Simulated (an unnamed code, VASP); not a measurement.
# One calculation of Ta2C, two programs

```xyz
3
Lattice="3.0953 0.0000 0.0000 -1.5477 2.6806 0.0000 0.0000 0.0000 4.9211" Properties=species:S:1:pos:R:3 pbc="T T T"
Ta    0.0000    1.7871    1.2444
Ta    1.5477    0.8935    3.6767
C     0.0000    0.0000    0.0000
```

Alike in both runs: task single point; functional PBEsol; k mesh 18 × 18 × 8; occupations gaussian, width 0.1 eV; no spin polarisation.

|  | VASP | unnamed code |
| --- | --- | --- |
| version | VASP 6.6.1 | unnamed code |
| potentials or method | VASP PAW PBE potentials, release 64 (Ta_pv, C) | scalar-relativistic, plane waves, PAW |
| plane-wave cutoff (eV) | 520 | 420 |
| valence electrons in the cell | 26 | 30 |

```csv
,VASP,unnamed code,unnamed code less VASP
gap on the k mesh at the Fermi level (eV),none,none,-
pressure (GPa),0.5,0.0,-0.52
rms of the force components (eV/Å),0.022,0.001,-0.0219
```

VASP's potentials were made for PBE, not for PBEsol. Atom by atom the forces differ by 0.022 eV/Å (rms over components). A gap of «none» marks a metal or a gap that the smearing closes. VASP's potentials hold 26 valence electrons a cell and the unnamed code's 30, so a difference there can come from the potentials and not from the codes.

Neither program's run includes spin-orbit coupling.

Cost of the runs:

|  | VASP | unnamed code |
| --- | --- | --- |
| wall time | not given | 60 s |
| run on | 1 core | 1 thread |
| processor | Intel Xeon 8259CL | Intel Xeon Platinum 8488C (Sapphire Rapids) |
| launch command | `mpirun -np 1 vasp_std > vasp.out` | `dft run input.yaml --threads 1 --pin off --max-ram 2560MiB --backend cpu --events-out ev --progress --plain --runs-dir out` |

Each time is that of a single run on a host shared with other jobs, which can slow it. A time includes anything else that the run computed. The unnamed code was a development build. These times show the scale of the cost.
